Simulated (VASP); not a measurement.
# BN (P6_3mc) in VASP: a series of runs

BN is run at these levels: r2SCAN; tasks: single point.

Program: VASP 6.6.1. These are calculated values, not measurements. Logs are shortened: lines on timing, memory, paths and dates and some standing lists are left out, and cuts for length are marked.

### Step 1. The cell of the first run

The structure is hexagonal, space group P6_3mc (No. 186). The conventional cell has a = 2.506 Å, b = 2.506 Å, c = 4.271 Å, α = 90.00°, β = 90.00°, γ = 120.00°. Within 2.1 Å of B (site symmetry 3m) lie 4 N at 1.54 to 1.60 Å. N (site symmetry 3m) has 4 B at 1.54 to 1.60 Å within 2.1 Å.

### Step 2. Single point, r2SCAN (strain -0.015 along x and y, +0.015 along z)

POSCAR reads:

```
BN
1.0
    2.5058070255      0.0000000000      0.0000000000
   -1.2529035128      2.1700925411      0.0000000000
    0.0000000000      0.0000000000      4.2708611086
B N
2 2
Direct
    0.6666666667      0.3333333333      0.9997995909
    0.3333333333      0.6666666667      0.4997995909
    0.6666666667      0.3333333333      0.6252004091
    0.3333333333      0.6666666667      0.1252004091
```

INCAR.step1 reads:

```
SYSTEM = BN
PREC = Accurate
ENCUT = 1460
ISMEAR = 0
SIGMA = 0.05
LREAL = .FALSE.
LASPH = .TRUE.
NELM = 120
NBANDS = 16
GGA = PE
ALGO = Normal
EDIFF = 1E-5
LWAVE = .TRUE.
LCHARG = .FALSE.
GGA_COMPAT = .FALSE.
```

INCAR.step2 reads:

```
SYSTEM = BN
PREC = Accurate
ENCUT = 1460
EDIFF = 1E-6
ISMEAR = 0
SIGMA = 0.05
LREAL = .FALSE.
LASPH = .TRUE.
NELM = 120
ALGO = Normal
ISIF = 2
LWAVE = .FALSE.
LCHARG = .FALSE.
METAGGA = R2SCAN
LMIXTAU = .TRUE.
NBANDS = 16
ISTART = 1
GGA_COMPAT = .FALSE.
```

KPOINTS reads:

```
regular mesh
0
G
  12 12 6
  0 0 0
```

Potentials or basis: VASP PAW PBE potentials, release 64 (B_h, N_h).

Started as:

```console
$ cat potpaw_PBE.64/B_h/POTCAR potpaw_PBE.64/N_h/POTCAR > POTCAR
$ cp INCAR.step1 INCAR
$ mpirun -np 1 vasp_std > vasp.out
$ cp INCAR.step2 INCAR
$ mpirun -np 1 vasp_std > vasp.out
```

OUTCAR:

```text
SYSTEM = BN
   PREC = Accurate
   ENCUT = 1460
   EDIFF = 1E-6
   ISMEAR = 0
   LREAL = .FALSE.
   LASPH = .TRUE.
   NELM = 120
   ISIF = 2
   METAGGA = R2SCAN
   ISTART = 1

 ion  position               nearest neighbor table
   1  0.667  0.333  1.000-
   2  0.333  0.667  0.500-
   3  0.667  0.333  0.625-
   4  0.333  0.667  0.125-

  LATTYP: Found a hexagonal cell.
 ALAT       =     2.5058070255
 C/A-ratio  =     1.7043854795

  Lattice vectors:

 A1 = (   2.5058070255,   0.0000000000,   0.0000000000)
 A2 = (  -1.2529035128,   2.1700925411,   0.0000000000)
 A3 = (   0.0000000000,   0.0000000000,   4.2708611086)

Analysis of symmetry for initial positions (statically):
=====================================================================
 Subroutine PRICEL returns:
 Original cell was already a primitive cell.

 Routine SETGRP: Setting up the symmetry group for a
 hexagonal supercell.

 Subroutine GETGRP returns: Found 12 space group operations
 (whereof  6 operations were pure point group operations)
 out of a pool of 24 trial point group operations.

The static configuration has the point symmetry C_3v.
 The point group associated with its full space group is C_6v.

Analysis of symmetry for dynamics (positions and initial velocities):
=====================================================================
 Subroutine PRICEL returns:
 Original cell was already a primitive cell.

 Routine SETGRP: Setting up the symmetry group for a
 hexagonal supercell.

 Subroutine GETGRP returns: Found 12 space group operations
 (whereof  6 operations were pure point group operations)
 out of a pool of 24 trial point group operations.

The dynamic configuration has the point symmetry C_3v.
 The point group associated with its full space group is C_6v.

 Subroutine INISYM returns: Found 12 space group operations
 (whereof  6 operations are pure point group operations),
 and found     1 'primitive' translations

----------------------------------------------------------------------------------------

                                     Primitive cell

  volume of cell :      23.2242
[... 89 lines left out ...]
   LSORBIT =      F    spin-orbit coupling
   LASPH  =      T    aspherical Exc in radial PAW
   ENCUT  = 1460.0 eV 107.31 Ry   10.36 a.u.   7.81  7.81 13.31*2*pi/ulx,y,z
   NELM   =    120;   NELMIN=  2; NELMDL=  0     # of ELM steps
   EDIFF  = 0.1E-05   stopping-criterion for ELM
   LREAL  =      F    real-space projection
   EDIFFG = 0.1E-04   stopping-criterion for IOM
   NSW    =      0    number of steps for IOM
   IBRION =     -1    ionic relax: 0-MD 1-quasi-New 2-CG
   NFREE  =      0    steps in history (QN), initial steepest desc. (CG)
   ISIF   =      2    stress and relaxation
   ISYM   =      2    0-nonsym 1-usesym 2-fastsym
   POTIM  = 0.5000    time-step for ionic-motion
   TEBEG  =    0.0;   TEEND  =   0.0 temperature during run
   PSTRESS=    0.0 pullay stress
   NELECT =      16.0000    total number of electrons
   NUPDOWN=      -1.0000    fix difference up-down
   EMIN   =  10.00;   EMAX   =-10.00  energy-range for DOS
   EFERMI =   0.00;   METHOD = LEGACY
   ISMEAR =     0;   SIGMA  =   0.05  broadening in eV -4-tet -1-fermi 0-gaus
   EFERMI_NEDOS =   21; number of points for ismear=-14 and -15
   IALGO  =     38    algorithm
   IMIX   =      4    mixing-type and parameters
     AMIX     =   0.40;   BMIX     =  1.00
     AMIX_MAG =   1.60;   BMIX_MAG =  1.00
  volume/ion in A,a.u.               =       5.81        39.18
  Fermi-wavevector in a.u.,A,eV,Ry     =   1.445887  2.732330 28.444197  2.090590
  Thomas-Fermi vector in A             =   2.564018
   LORBIT       =      0    0 simple, 1 ext, 2 COOP (PROOUT), +10 PAW based schemes
   METAGGA = R2SCAN    functional components
   LHFCALC =     F    Hartree Fock is set to
   AEXX    =    0.0000 exact exchange contribution
   IVDW    =     0    specifies the selected vdW correction
   LEPSILON=     F    determine dielectric tensor
   LRPA    =     F    only Hartree local field effects (RPA)
 non-spin polarized calculation
 Gauss-broadening in eV      SIGMA  =   0.05
  energy-cutoff  :     1460.00
  volume of cell :       23.22
 maximum number of plane-waves:      2976
 NGX is ok and might be reduce to    32

 number of electron      16.0000000 magnetization

 Free energy of the ion-electron system (eV)
  ---------------------------------------------------
  ext. energy  EPLUGINS =         0.00000000
  ---------------------------------------------------
  free energy    TOTEN  =       -38.27907034 eV

  energy without entropy =      -38.27907034  energy(sigma->0) =      -38.27907034

 E-fermi :   9.5769     XC(G=0): -13.8398

 val. band max:        9.3630197514   @ k =   0.0000   0.0000   0.0000
 cond. band min:      14.9621156713   @ k =   0.3333   0.3333   0.0000
 fundamental gap:      5.5990959199
 Fermi energy:         9.5768665292

 k-point     1 :       0.0000    0.0000    0.0000
  band No.  band energies     occupation
      1     -12.3413      2.00000
      2      -8.3052      2.00000
      3      -2.1984      2.00000
      4       7.3481      2.00000
      5       7.3481      2.00000
      6       8.9479      2.00000
[... 433 lines left out ...]
      3       0.1309      2.00000
      4       1.5135      2.00000
      5       2.9223      2.00000
      6       4.9884      2.00000
[... 8 lines left out ...]
     15      26.8319      0.00000
     16      27.0273      0.00000

 [... further k-points ...]

------------------------ aborting loop because EDIFF is reached ----------------------------------------

  FORCE on cell =-STRESS in cart. coord.  units (eV):
  Direction    XX          YY          ZZ          XY          YZ          ZX
  --------------------------------------------------------------------------------------
  -------------------------------------------------------------------------------------
  Total        2.3617380      2.3617380     -2.0815256     -0.0000000      0.0000000      0.0000000
  in kB      162.9299707    162.9299707   -143.5988693     -0.0000000      0.0000000      0.0000000
  external PRESSURE =      60.7536907 kB  Pullay stress =       0.0000000 kB

 VOLUME and BASIS-vectors are now :
 -----------------------------------------------------------------------------
  energy-cutoff  :     1460.00
  volume of cell :       23.22
      direct lattice vectors                 reciprocal lattice vectors
     2.505807025  0.000000000  0.000000000     0.399073029  0.230404921  0.000000000
    -1.252903513  2.170092541  0.000000000     0.000000000  0.460809842  0.000000000
     0.000000000  0.000000000  4.270861109     0.000000000  0.000000000  0.234144819

 POSITION                                       TOTAL-FORCE (eV/Angst)
 -----------------------------------------------------------------------------------
      1.25290      0.72336      4.27001         0.000000      0.000000      0.013410
     -0.00000      1.44673      2.13457         0.000000     -0.000000      0.013410
      1.25290      0.72336      2.67014         0.000000     -0.000000     -0.013410
     -0.00000      1.44673      0.53471        -0.000000      0.000000     -0.013410
 -----------------------------------------------------------------------------------
    total drift:                                0.000000      0.000000     -0.006517

  FREE ENERGIE OF THE ION-ELECTRON SYSTEM (eV)
  ---------------------------------------------------
  free  energy   TOTEN  =       -38.2790703378 eV

  energy  without entropy=      -38.2790703378  energy(sigma->0) =      -38.27907034
```

OUTCAR.step1:

```text
SYSTEM = BN
   PREC = Accurate
   ENCUT = 1460
   ISMEAR = 0
   LREAL = .FALSE.
   LASPH = .TRUE.
   NELM = 120
[... 687 lines left out ...]
     -0.00000      1.44673      2.13457        -0.000000      0.000000     -0.034757
      1.25290      0.72336      2.67014        -0.000000     -0.000000      0.034757
     -0.00000      1.44673      0.53471         0.000000      0.000000      0.034757
 -----------------------------------------------------------------------------------
    total drift:                                0.000000      0.000000      0.000763

  FREE ENERGIE OF THE ION-ELECTRON SYSTEM (eV)
  ---------------------------------------------------
  free  energy   TOTEN  =       -34.8087301686 eV

  energy  without entropy=      -34.8087301686  energy(sigma->0) =      -34.80873017
```

Wall time 3.5 min (1 thread of Intel Xeon Platinum 8488C (Sapphire Rapids), shared host); peak memory 0.3 GiB.

What came out:

```yaml
Free_energy: -38.2791 eV
Pressure: 6.1 GPa
Largest_force: 0.013 eV/Å
Band_gap_on_the_k_mesh: 5.60 eV (least direct gap 8.38 eV)
```

Forces on the atoms (eV/Å):
```
B    0.000  0.000  0.013
B    0.000  0.000  0.013
N    0.000  0.000 -0.013
N    0.000  0.000 -0.013
```

Levels at points of the mesh, in eV from the valence-band top:
| k point | band 5 | band 6 | band 7 | band 8 | band 9 | band 10 | band 11 | band 12 |
| --- | --- | --- | --- | --- | --- | --- | --- | --- |
| (0.00, 0.00, 0.00) | -2.01 | -0.42 | 0.00 | 0.00 | 8.38 | 9.44 | 9.44 | 11.04 |
| (0.50, 0.00, 0.00) | -7.24 | -5.10 | -4.55 | -2.36 | 7.67 | 8.43 | 11.68 | 12.47 |
| (0.00, 0.00, 0.50) | -1.11 | -1.11 | -1.11 | -1.11 | 10.79 | 10.79 | 10.98 | 10.98 |
| (0.50, 0.00, 0.50) | -3.93 | -3.93 | -3.92 | -3.92 | 7.12 | 7.12 | 10.69 | 10.69 |

Caveat: the cell differs from its parent crystal (strain -0.015 along x and y, +0.015 along z); the stress differs along the axes, from -14 to 16 GPa; the PAW data sets were made with another functional, which shifts forces and pressure a little. A k mesh can miss the band edges.

### Step 3. Single point, r2SCAN (strain -0.015 along x and y, +0.030 along z)

Changes to POSCAR since step 2:

```diff
@@ -4,3 +4,3 @@
    -1.2529035128      2.1700925411      0.0000000000
-    0.0000000000      0.0000000000      4.2708611086
+    0.0000000000      0.0000000000      4.3339772826
 B N
```

INCAR.step1 reads:

```
SYSTEM = BN
ALGO = Normal
EDIFF = 1E-5
ENCUT = 1460
GGA = PE
GGA_COMPAT = .FALSE.
ISMEAR = 0
LASPH = .TRUE.
LCHARG = .FALSE.
LREAL = .FALSE.
LWAVE = .TRUE.
NBANDS = 16
NELM = 120
PREC = Accurate
SIGMA = 0.05
```

INCAR.step2 reads:

```
SYSTEM = BN
ALGO = Normal
EDIFF = 1E-6
ENCUT = 1460
GGA_COMPAT = .FALSE.
ISIF = 2
ISMEAR = 0
ISTART = 1
LASPH = .TRUE.
LCHARG = .FALSE.
LMIXTAU = .TRUE.
LREAL = .FALSE.
LWAVE = .FALSE.
METAGGA = R2SCAN
NBANDS = 16
NELM = 120
PREC = Accurate
SIGMA = 0.05
```

KPOINTS reads:

```
k-points
0
G
  12 12 6
  0 0 0
```

Potentials or basis: VASP PAW PBE potentials, release 64 (B_h, N_h).

Started as:

```console
$ cat potpaw_PBE.64/B_h/POTCAR potpaw_PBE.64/N_h/POTCAR > POTCAR
$ cp INCAR.step1 INCAR
$ mpirun -np 1 vasp_std > vasp.out
$ cp INCAR.step2 INCAR
$ mpirun -np 1 vasp_std > vasp.out
```

It took 7.1 min on 1 thread of AMD EPYC 7R43 (Zen 3), shared host; peak memory 0.26 GiB.

The run converged. Its results:

```
Free energy            : -38.2336 eV
Pressure               : 0.7 GPa
Largest force          : 0.102 eV/Å
Band gap on the k mesh : 5.56 eV (least direct gap 7.79 eV)
```

Forces in eV/Å, atoms in the order of the input:
```
B    0.000  0.000  0.102
B    0.000  0.000  0.102
N    0.000  0.000 -0.102
N    0.000  0.000 -0.102
```

Stress tensor (GPa, compression positive):
```
 15.26   0.00   0.00
  0.00  15.26   0.00
  0.00   0.00 -28.45
```

Levels at points of the mesh, in eV from the valence-band top:
| k point | band 6 | band 7 | band 8 | band 9 | band 10 | band 11 |
| --- | --- | --- | --- | --- | --- | --- |
| (0.00, 0.00, 0.00) | -0.49 | 0.00 | 0.00 | 7.79 | 9.51 | 9.51 |
| (0.50, 0.00, 0.00) | -4.96 | -4.46 | -2.38 | 7.74 | 8.26 | 11.68 |
| (0.00, 0.00, 0.50) | -1.03 | -1.03 | -1.03 | 10.81 | 10.81 | 10.98 |
| (0.50, 0.00, 0.50) | -3.95 | -3.85 | -3.85 | 6.97 | 6.97 | 10.55 |

Caveat: the cell differs from its parent crystal (strain -0.015 along x and y, +0.030 along z); the stress differs along the axes, from -28 to 15 GPa; the PAW data sets were made with another functional, which shifts forces and pressure a little.
